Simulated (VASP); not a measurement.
# Pb (I4_1/amd) in VASP: notebook, part 2 of 2

VASP 6.6.1. The steps go on from the part before.

## (3) Electric field gradients, LDA (equal xx and yy strain of -2 %)

The input, INCAR:

```
SYSTEM = Pb
PREC = Accurate
ENCUT = 520
EDIFF = 1E-8
ISMEAR = -1
SIGMA = 0.05
LREAL = .False.
LASPH = .True.
NELM = 80
ALGO = Normal
ISIF = 2
LWAVE = .False.
LCHARG = .False.
LEFG = .True.
NBANDS = 21
```

The input, KPOINTS:

```
regular mesh
0
Gamma
  8 8 8
  0 0 0
```

The input, POSCAR:

```
Pb
1.0
    0.0000000000      3.3702200544      3.4390000555
    3.3702200544      0.0000000000      3.4390000555
    3.3702200544      3.3702200544      0.0000000000
Pb
2
Direct
    0.0000000000      0.0000000000      0.0000000000
    0.2500000000      0.2500000000      0.2500000000
```

Potentials or basis: VASP PAW LDA potentials, release 64 (Pb_d).

Run with:

```console
$ cat potpaw_LDA.64/Pb_d/POTCAR > POTCAR
$ mpirun -np 1 vasp_std > vasp.out
```

OUTCAR:

```text
SYSTEM = Pb
   PREC = Accurate
   ENCUT = 520
   EDIFF = 1E-8
   ISMEAR = -1
   LREAL = .False.
   LASPH = .True.
   NELM = 80
   ISIF = 2

 ion  position               nearest neighbor table
   1  0.000  0.000  0.000-   2 2.94   2 2.94   2 2.94   2 2.94
   2  0.250  0.250  0.250-   1 2.94   1 2.94   1 2.94   1 2.94

  LATTYP: Found a body centered tetragonal cell.
 ALAT       =     4.7662109091
 C/A-ratio  =     1.4430750636

  Lattice vectors:

 A1 = (  -3.3702200544,   0.0000000000,   3.4390000555)
 A2 = (   3.3702200544,   0.0000000000,   3.4390000555)
 A3 = (   0.0000000000,   3.3702200544,  -3.4390000555)

Analysis of symmetry for initial positions (statically):
=====================================================================
 Subroutine PRICEL returns:
 Original cell was already a primitive cell.

 Routine SETGRP: Setting up the symmetry group for a
 body centered tetragonal supercell.

 Subroutine GETGRP returns: Found 16 space group operations
 (whereof  8 operations were pure point group operations)
 out of a pool of 16 trial point group operations.

The static configuration has the point symmetry D_2d.
 The point group associated with its full space group is D_4h.

Analysis of symmetry for dynamics (positions and initial velocities):
=====================================================================
 Subroutine PRICEL returns:
 Original cell was already a primitive cell.

 Routine SETGRP: Setting up the symmetry group for a
 body centered tetragonal supercell.

 Subroutine GETGRP returns: Found 16 space group operations
 (whereof  8 operations were pure point group operations)
 out of a pool of 16 trial point group operations.

[... 149 lines left out ...]

 val. band max:        4.4603220638   @ k =  -0.1250   0.0000   0.1250
 cond. band min:       4.4835441607   @ k =   0.1250   0.0000   0.0000
 fundamental gap:      0.0232220968
 Fermi energy:         4.4700315448

 k-point     1 :       0.0000    0.0000    0.0000
  band No.  band energies     occupation
      1     -12.8189      2.00000
      2     -12.8189      2.00000
      3     -12.8058      2.00000
      4     -12.7310      2.00000
      5     -12.7242      2.00000
      6     -12.2612      2.00000
[... 565 lines left out ...]
     20      11.9872      0.00000
     21      12.8325      0.00000

 [... further k-points ...]
[... 5 lines left out ...]
  --------------------------------------------------------------------------------------
  -------------------------------------------------------------------------------------
  Total        0.3460868      0.3460868      0.2466962      0.0000000      0.0000000      0.0000000
  in kB        7.0976887      7.0976887      5.0593464      0.0000000      0.0000000      0.0000000
  external PRESSURE =       6.4182413 kB  Pullay stress =       0.0000000 kB

 VOLUME and BASIS-vectors are now :
 -----------------------------------------------------------------------------
  energy-cutoff  :      520.00
  volume of cell :       78.12
      direct lattice vectors                 reciprocal lattice vectors
     0.000000000  3.370220054  3.439000056    -0.148358265  0.148358265  0.145391100
     3.370220054  0.000000000  3.439000056     0.148358265 -0.148358265  0.145391100
     3.370220054  3.370220054  0.000000000     0.148358265  0.148358265 -0.145391100

 POSITION                                       TOTAL-FORCE (eV/Angst)
 -----------------------------------------------------------------------------------
      0.00000      0.00000      0.00000         0.000000      0.000000      0.000000
      1.68511      1.68511      1.71950        -0.000000     -0.000000     -0.000000
 -----------------------------------------------------------------------------------
    total drift:                                0.000000      0.000000      0.000000

  FREE ENERGIE OF THE ION-ELECTRON SYSTEM (eV)
  ---------------------------------------------------
  free  energy   TOTEN  =        -7.8895679587 eV

  energy  without entropy=       -7.8859824780  energy(sigma->0) =       -7.88777522

 Electric field gradients (V/A^2)
---------------------------------------------------------------------
 ion       V_xx      V_yy      V_zz      V_xy      V_xz      V_yz
---------------------------------------------------------------------
   1       8.883     8.883   -17.766    -0.001    -0.001    -0.001
   2       8.883     8.883   -17.766    -0.001    -0.001    -0.001
---------------------------------------------------------------------

 Electric field gradients after diagonalization (V/A^2)
 (convention: |V_zz| > |V_xx| > |V_yy|)
----------------------------------------------------------------------
 ion       V_xx      V_yy      V_zz     asymmetry (V_yy - V_xx)/ V_zz
----------------------------------------------------------------------
   1       8.884     8.882   -17.766       0.000
   2       8.884     8.882   -17.766       0.000
----------------------------------------------------------------------

           NMR quadrupolar parameters

 Cq : quadrupolar parameter    Cq=e*Q*V_zz/h
 eta: asymmetry parameters     (V_yy - V_xx)/ V_zz
 Q  : nuclear electric quadrupole moment in mb (millibarn)
----------------------------------------------------------------------
 ion       Cq(MHz)       eta       Q (mb)
----------------------------------------------------------------------
   1      -0.043       0.000       1.000
   2      -0.043       0.000       1.000
----------------------------------------------------------------------
```

OSZICAR:

```text
N       E                     dE             d eps       ncg     rms          rms(c)
DAV:   1     0.294849846172E+03    0.29485E+03   -0.13819E+04  2478   0.148E+03
DAV:   2     0.139703769293E+02   -0.28088E+03   -0.27475E+03  2488   0.397E+02
DAV:   3    -0.715393297256E+01   -0.21124E+02   -0.20973E+02  3014   0.138E+02
DAV:   4    -0.792031746190E+01   -0.76638E+00   -0.76609E+00  2873   0.308E+01
DAV:   5    -0.796568985191E+01   -0.45372E-01   -0.45372E-01  3809   0.672E+00    0.163E+00
DAV:   6    -0.791359264108E+01    0.52097E-01   -0.38425E-02  3491   0.269E+00    0.899E-01
DAV:   7    -0.788961944947E+01    0.23973E-01   -0.35464E-02  3346   0.221E+00    0.151E-01
DAV:   8    -0.788951582217E+01    0.10363E-03   -0.41561E-03  3454   0.757E-01    0.393E-02
DAV:   9    -0.788957186298E+01   -0.56041E-04   -0.17824E-04  3124   0.174E-01    0.133E-02
DAV:  10    -0.788956786332E+01    0.39997E-05   -0.18186E-05  3548   0.635E-02    0.370E-03
DAV:  11    -0.788956797585E+01   -0.11252E-06   -0.18456E-06  3916   0.120E-02    0.904E-04
DAV:  12    -0.788956795952E+01    0.16322E-07   -0.86270E-08  3398   0.313E-03    0.220E-04
DAV:  13    -0.788956795868E+01    0.84128E-09   -0.43179E-09  1979   0.609E-04
   1 F= -.78895680E+01 E0= -.78877752E+01  d E =-.358548E-02
```

stdout:

```text
POSCAR found type information on POSCAR Pb
 POSCAR found :  1 types and       2 ions
 scaLAPACK will be used
 LDA part: xc-table for (Slater(with rela. corr.)+CA(PZ))
 , standard interpolation
 POSCAR, INCAR and KPOINTS ok, starting setup
 FFT: planning ... GRIDC
 FFT: planning ... GRID_SOFT
 FFT: planning ... GRID
 WAVECAR not read
 entering main loop
ion   1

ion   2
```

It took 3.2 min on 1 thread of Intel Xeon 8259CL, shared host; peak memory 0.19 GiB.

What came out:

- Free energy: -7.8896 eV
- Pressure: 0.6 GPa
- Band gap on the k mesh: zero (bands 14 and 15 overlap by 1.20 eV)
- Largest electric field gradient by atom: Pb -17.8 V/Å²

Stress tensor (GPa, compression positive):
```
0.71 0.00 0.00
0.00 0.71 0.00
0.00 0.00 0.51
```

Electric field gradients, principal values (V/Å²):
```tsv
atom	least	middle	greatest (by size)
1 Pb	8.882	8.884	-17.766
2 Pb	8.882	8.884	-17.766
```

Caveat: the cell differs from its parent crystal (equal xx and yy strain of -2 %); without QUAD_EFG the Cq values of the log hold for a quadrupole moment of 1 mb, not for the nuclei; spin-orbit coupling is left out, which moves the levels of the heavy elements.

The gap in the log of VASP goes by the Fermi energy; the results here count the filled bands.